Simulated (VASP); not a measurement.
# SrCl2 in VASP: notebook

The runs below take SrCl2 through relaxation of cell and atoms, with PBE, PBEsol, LDA, r2SCAN.

All numbers are computed with VASP 6.6.1; they aren't measurements. Logs are shortened: lines on timing, memory, paths and dates and some standing lists are left out, and cuts for length are marked.

**1. The cell of the first run**

The cell holds a slab with vacuum, 3 atoms: a = 4.210 Å, b = 4.210 Å, c = 18.000 Å, α = 90.00°, β = 90.00°, γ = 120.00°.

**2. Relaxation of cell and atoms, PBE**

File INCAR:

```
ALGO     = Normal         # electronic algorithm
DIPOL    = 0.5 0.5 0.500
EDIFF    = 1E-7           # SCF threshold, eV
EDIFFG   = -0.005         # ionic threshold
ENCUT    = 500            # plane-wave cutoff, eV
GGA      = PE             # functional
GGA_COMPAT= F            
IBRION   = 2              # ionic algorithm
IDIPOL   = 3            
ISIF     = 3              # what is computed and relaxed
ISMEAR   = -1             # smearing method
LASPH    = T              # aspherical terms in the spheres
LATTICE_CONSTRAINTS= .TRUE. .TRUE. .FALSE.
LCHARG   = F              # write CHGCAR
LDIPOL   = T            
LREAL    = F              # projectors in reciprocal space
LWAVE    = F              # write WAVECAR
NELM     = 120            # most SCF steps
NELMDL   = -8           
NELMIN   = 4            
NSW      = 80             # ionic steps
PREC     = Accurate       # precision mode
SIGMA    = 0.02           # smearing width, eV
```

File KPOINTS:

```
k-points
0
Gamma
  6 6 1
```

File POSCAR:

```
SrCl2
1.0
    4.2104093400      0.0000000000      0.0000000000
   -2.1052046700      3.6463214488      0.0000000000
    0.0000000000      0.0000000000     18.0000000000
Sr Cl
1 2
Direct
    0.0000000000      0.0000000000      0.5000000000
    0.3333333333      0.6666666667      0.5950471905
    0.6666666667      0.3333333333      0.4049528095
```

Potentials or basis: VASP PAW PBE potentials, release 64 (Sr_sv, Cl).

Launch:

```sh
cat potpaw_PBE.64/Sr_sv/POTCAR potpaw_PBE.64/Cl/POTCAR > POTCAR
mpirun -np 1 vasp_std > vasp.out
```

OUTCAR:

```text
EDIFF = 1E-7
   EDIFFG = -0.005
   ENCUT = 500
   GGA = PE
   IBRION = 2
   ISIF = 3
   ISMEAR = -1
   LASPH = T
   LREAL = F
   NELM = 120
   NELMDL = -8
   NELMIN = 4
   NSW = 80
   PREC = Accurate

 ion  position               nearest neighbor table
   1  0.000  0.000  0.500-   2 2.97   3 2.97   3 2.97   2 2.97   3 2.97   2 2.97
   2  0.333  0.667  0.595-   1 2.97   1 2.97   1 2.97
   3  0.667  0.333  0.405-   1 2.97   1 2.97   1 2.97

  LATTYP: Found a hexagonal cell.
 ALAT       =     4.2104093400
 C/A-ratio  =     4.2751187703

  Lattice vectors:

 A1 = (   4.2104093400,   0.0000000000,   0.0000000000)
 A2 = (  -2.1052046700,   3.6463214488,   0.0000000000)
 A3 = (   0.0000000000,   0.0000000000,  18.0000000000)

Analysis of symmetry for initial positions (statically):
=====================================================================
 Subroutine PRICEL returns:
 Original cell was already a primitive cell.

 Routine SETGRP: Setting up the symmetry group for a
 hexagonal supercell.

 Subroutine GETGRP returns: Found 12 space group operations
 (whereof 12 operations were pure point group operations)
 out of a pool of 24 trial point group operations.

The static configuration has the point symmetry D_3d.

Analysis of symmetry for dynamics (positions and initial velocities):
=====================================================================
 Subroutine PRICEL returns:
 Original cell was already a primitive cell.

 Routine SETGRP: Setting up the symmetry group for a
 hexagonal supercell.

 Subroutine GETGRP returns: Found 12 space group operations
 (whereof 12 operations were pure point group operations)
 out of a pool of 24 trial point group operations.

The dynamic configuration has the point symmetry D_3d.

 Subroutine INISYM returns: Found 12 space group operations
 (whereof 12 operations are pure point group operations),
 and found     1 'primitive' translations

----------------------------------------------------------------------------------------

                                     Primitive cell

  volume of cell :     276.3451

  direct lattice vectors                    reciprocal lattice vectors
     4.210409340  0.000000000  0.000000000     0.237506598  0.137124498  0.000000000
    -2.105204670  3.646321449  0.000000000     0.000000000  0.274248997  0.000000000
     0.000000000  0.000000000 18.000000000     0.000000000  0.000000000  0.055555556

  length of vectors
     4.210409340  4.210409340 18.000000000     0.274248997  0.274248997  0.055555556

  position of ions in fractional coordinates (direct lattice)
     0.000000000  0.000000000  0.500000000
     0.333333333  0.666666667  0.595047190
     0.666666667  0.333333333  0.404952810

  ion indices of the primitive-cell ions
   primitive index   ion index
                 1           1
                 2           2
                 3           3

----------------------------------------------------------------------------------------

 KPOINTS: k-points

Automatic generation of k-mesh.
 Grid dimensions read from file:
 generate k-points for:    6    6    1

 Generating k-lattice:

  Cartesian coordinates                     Fractional coordinates (reciprocal lattice)
     0.039584433  0.022854083  0.000000000     0.166666667  0.000000000  0.000000000
     0.000000000  0.045708166  0.000000000     0.000000000  0.166666667  0.000000000
     0.000000000  0.000000000  0.055555556     0.000000000  0.000000000  1.000000000

  Length of vectors
     0.045708166  0.045708166  0.055555556

  Shift w.r.t. Gamma in fractional coordinates (k-lattice)
     0.000000000  0.000000000  0.000000000

 Subroutine IBZKPT returns following result:
 ===========================================

 Found      7 irreducible k-points:

 Following reciprocal coordinates:
            Coordinates               Weight
  0.000000  0.000000  0.000000      1.000000
  0.166667 -0.000000  0.000000      6.000000
  0.333333  0.000000  0.000000      6.000000
  0.500000  0.000000  0.000000      3.000000
  0.166667  0.166667  0.000000      6.000000
  0.333333  0.166667  0.000000     12.000000
  0.333333  0.333333  0.000000      2.000000
   k-points           NKPTS =      7   k-points in BZ     NKDIM =      7   number of bands    NBANDS=     16
   number of dos      NEDOS =    301   number of ions     NIONS =      3
   total plane-waves  NPLWV = 143360
   dimension x,y,z NGX =    32 NGY =   32 NGZ =  140
   dimension x,y,z NGXF=    64 NGYF=   64 NGZF=  280
   ions per type =               1   2
   NGX,Y,Z   is equivalent  to a cutoff of  12.64, 12.64, 12.93 a.u.
   NGXF,Y,Z  is equivalent  to a cutoff of  25.27, 25.27, 25.86 a.u.
 SYSTEM =  unknown system
   PREC   = accura    normal or accurate (medium, high low for compatibility)
   ISTART =      0    job   : 0-new  1-cont  2-samecut
   ICHARG =      2    charge: 1-file 2-atom 10-const
   ISPIN  =      1    spin polarized calculation?
   LNONCOLLINEAR =      F non collinear calculations
   LSORBIT =      F    spin-orbit coupling
   LASPH  =      T    aspherical Exc in radial PAW
   ENCUT  =  500.0 eV  36.75 Ry    6.06 a.u.   7.68  7.68 32.82*2*pi/ulx,y,z
   NELM   =    120;   NELMIN=  4; NELMDL= -8     # of ELM steps
   EDIFF  = 0.1E-06   stopping-criterion for ELM
   LREAL  =      F    real-space projection
   EDIFFG = -.5E-02   stopping-criterion for IOM
   NSW    =     80    number of steps for IOM
   IBRION =      2    ionic relax: 0-MD 1-quasi-New 2-CG
   NFREE  =      1    steps in history (QN), initial steepest desc. (CG)
   ISIF   =      3    stress and relaxation
   ISYM   =      2    0-nonsym 1-usesym 2-fastsym
   POTIM  = 0.5000    time-step for ionic-motion
   TEBEG  =    0.0;   TEEND  =   0.0 temperature during run
   PSTRESS=    0.0 pullay stress
   NELECT =      24.0000    total number of electrons
   NUPDOWN=      -1.0000    fix difference up-down
   EMIN   =  10.00;   EMAX   =-10.00  energy-range for DOS
   EFERMI =   0.00;   METHOD = LEGACY
   ISMEAR =    -1;   SIGMA  =   0.02  broadening in eV -4-tet -1-fermi 0-gaus
   EFERMI_NEDOS =   21; number of points for ismear=-14 and -15
   IALGO  =     38    algorithm
   IMIX   =      4    mixing-type and parameters
     AMIX     =   0.40;   BMIX     =  1.00
     AMIX_MAG =   1.60;   BMIX_MAG =  1.00
  volume/ion in A,a.u.               =      92.12       621.62
  Fermi-wavevector in a.u.,A,eV,Ry     =   0.724983  1.370020  7.151232  0.525601
  Thomas-Fermi vector in A             =   1.815590
   LORBIT       =      0    0 simple, 1 ext, 2 COOP (PROOUT), +10 PAW based schemes
   GGA     = PE    functional components
   LHFCALC =     F    Hartree Fock is set to
   AEXX    =    0.0000 exact exchange contribution
   IVDW    =     0    specifies the selected vdW correction
   LEPSILON=     F    determine dielectric tensor
   LRPA    =     F    only Hartree local field effects (RPA)
 conjugate gradient relaxation of ions
 non-spin polarized calculation
  energy-cutoff  :      500.00
  volume of cell :      276.35
 maximum number of plane-waves:      7067
 NGX is ok and might be reduce to    32
   NGX = 15   NGY = 15   NGZ = 65

--------------------------------------- Ionic step        1  -------------------------------------------

 number of electron      23.9999998 magnetization

 Free energy of the ion-electron system (eV)
  ---------------------------------------------------
  ext. energy  EPLUGINS =         0.00000000
  ---------------------------------------------------
  free energy    TOTEN  =       -12.42589611 eV

  energy without entropy =      -12.42589611  energy(sigma->0) =      -12.42589611

------------------------ aborting loop because EDIFF is reached ----------------------------------------

  FORCE on cell =-STRESS in cart. coord.  units (eV):
  Direction    XX          YY          ZZ          XY          YZ          ZX
  --------------------------------------------------------------------------------------
  -------------------------------------------------------------------------------------
  Total        0.2147190      0.2147190     -2.3714716      0.0000000      0.0000000      0.0000000
  in kB        1.2448850      1.2448850    -13.7491779      0.0000000      0.0000000      0.0000000
  external PRESSURE =      -3.7531360 kB  Pullay stress =       0.0000000 kB
[... 92 lines left out ...]
  FREE ENERGIE OF THE ION-ELECTRON SYSTEM (eV)
  ---------------------------------------------------
  free  energy   TOTEN  =       -12.5630113365 eV

  energy  without entropy=      -12.5630113365  energy(sigma->0) =      -12.56301134

[... ionic steps 4 to 9 ...]

--------------------------------------- Ionic step       10  -------------------------------------------

 number of electron      24.0000000 magnetization

------------------------ aborting loop because EDIFF is reached ----------------------------------------
[... 32 lines left out ...]
--------------------------------------- Ionic step       11  -------------------------------------------

 number of electron      24.0000000 magnetization

 dipolmoment           0.000000      0.000000     -0.000000 electrons x Angstroem

------------------------ aborting loop because EDIFF is reached ----------------------------------------

  FORCE on cell =-STRESS in cart. coord.  units (eV):
  Direction    XX          YY          ZZ          XY          YZ          ZX
  --------------------------------------------------------------------------------------
  -------------------------------------------------------------------------------------
  Total        0.0096085      0.0096085     -0.0593652      0.0000000     -0.0000000      0.0000000
  in kB        0.0499915      0.0499915     -0.3088687      0.0000000     -0.0000000      0.0000000
  external PRESSURE =      -0.0696286 kB  Pullay stress =       0.0000000 kB
[... 24 lines left out ...]
--------------------------------------- Ionic step       12  -------------------------------------------

 number of electron      24.0000000 magnetization

 dipolmoment           0.000000      0.000000      0.000000 electrons x Angstroem

 Free energy of the ion-electron system (eV)
  ---------------------------------------------------
  ext. energy  EPLUGINS =         0.00000000
  ---------------------------------------------------
  free energy    TOTEN  =       -12.63265128 eV

  energy without entropy =      -12.63265128  energy(sigma->0) =      -12.63265128

 E-fermi :  -5.3916     XC(G=0):  -2.8698

 val. band max:       -5.8654829772   @ k =   0.1667   0.1667   0.0000
 cond. band min:      -0.0877219707   @ k =   0.0000   0.0000   0.0000
 fundamental gap:      5.7777610065
 Fermi energy:        -5.3915699745

 k-point     1 :       0.0000    0.0000    0.0000
  band No.  band energies     occupation
      1     -38.2628      2.00000
      2     -20.4934      2.00000
      3     -20.2269      2.00000
      4     -20.2269      2.00000
      5     -18.2796      2.00000
      6     -17.7890      2.00000
[... 112 lines left out ...]
      5     -17.8902      2.00000
      6     -17.8902      2.00000
[... 8 lines left out ...]
     15       1.3844      0.00000
     16       2.9691      0.00000

------------------------ aborting loop because EDIFF is reached ----------------------------------------

 vacuum level on the upper side and lower side of the slab       (xc-potential included)        -0.007        -0.007

  FORCE on cell =-STRESS in cart. coord.  units (eV):
  Direction    XX          YY          ZZ          XY          YZ          ZX
  --------------------------------------------------------------------------------------
  -------------------------------------------------------------------------------------
  Total        0.0046068      0.0046068     -0.0498558      0.0000000     -0.0000000      0.0000000
  in kB        0.0239461      0.0239461     -0.2591496      0.0000000     -0.0000000      0.0000000
  external PRESSURE =      -0.0704191 kB  Pullay stress =       0.0000000 kB
[... 18 lines left out ...]
  FREE ENERGIE OF THE ION-ELECTRON SYSTEM (eV)
  ---------------------------------------------------
  free  energy   TOTEN  =       -12.6326512808 eV

  energy  without entropy=      -12.6326512808  energy(sigma->0) =      -12.63265128

 reached required accuracy - stopping structural energy minimisation

 vacuum level on the upper side and lower side of the slab         2.101         2.101
```

It took 5.8 min on 1 thread of AMD EPYC 9R45 (Zen 5), shared host; peak memory 0.37 GiB.

Results:

```yaml
Free_energy: -12.6327 eV
Relaxed_cell: a = 4.447 Å, b = 4.447 Å, c = 18.000 Å, α = 90.00°, β = 90.00°, γ = 120.00°
Space_group_after_relaxing_to_0.1_Å: P-3m1 (No. 164)
Energy_gained_by_relaxing: 68.9 meV/atom
Ionic_steps: 12
Band_gap_on_the_k_mesh: 5.78 eV (least direct gap 5.86 eV)
```

Forces on the atoms (eV/Å):
```
Sr   0.000  0.000  0.000
Cl   0.000  0.000 -0.003
Cl   0.000  0.000  0.003
```

The path:
```csv
step,energy change (eV),largest force (eV/Å),pressure (GPa),volume (Å³)
1,0.0000,0.6822,-0.38,276.35
2,-0.0433,0.5820,-0.27,278.26
3,-0.1371,0.2852,0.03,284.03
4,-0.1734,0.2795,0.61,295.76
5,-0.1825,0.1196,0.44,292.32
6,-0.2053,0.0437,-0.12,312.01
7,-0.2067,0.0143,-0.02,307.97
8,-0.2067,0.0167,-0.03,308.28
9,-0.2067,0.0054,0.00,307.77
10,-0.2067,0.0070,-0.01,307.85
11,-0.2067,0.0060,-0.01,307.94
12,-0.2068,0.0027,-0.01,308.23
```

Final structure:
```yaml
crystal:
  lattice:
    - [4.44669, 0.00000, 0.00000]
    - [-2.22334, 3.85094, 0.00000]
    - [0.00000, 0.00000, 18.00000]
  atoms:
    - { symbol: Sr, position: [0.00000, 0.00000, 0.50000] }
    - { symbol: Cl, position: [0.33333, 0.66667, 0.57814] }
    - { symbol: Cl, position: [0.66667, 0.33333, 0.42186] }
```

Levels at points of the mesh, in eV from the valence-band top:
```tsv
k point	band 8	band 9	band 10	band 11	band 12	band 13	band 14	band 15	band 16
(0.00, 0.00, 0.00)	-0.95	-0.95	-0.15	-0.15	-0.08	5.78	6.91	6.91	7.12
(0.50, 0.00, 0.00)	-0.86	-0.67	-0.51	-0.33	-0.22	6.18	7.53	8.32	8.39
```

Caveat: the relaxation moved the vacuum too, so the length across it says nothing of the material.

(Part 1 of 2 ends here.)
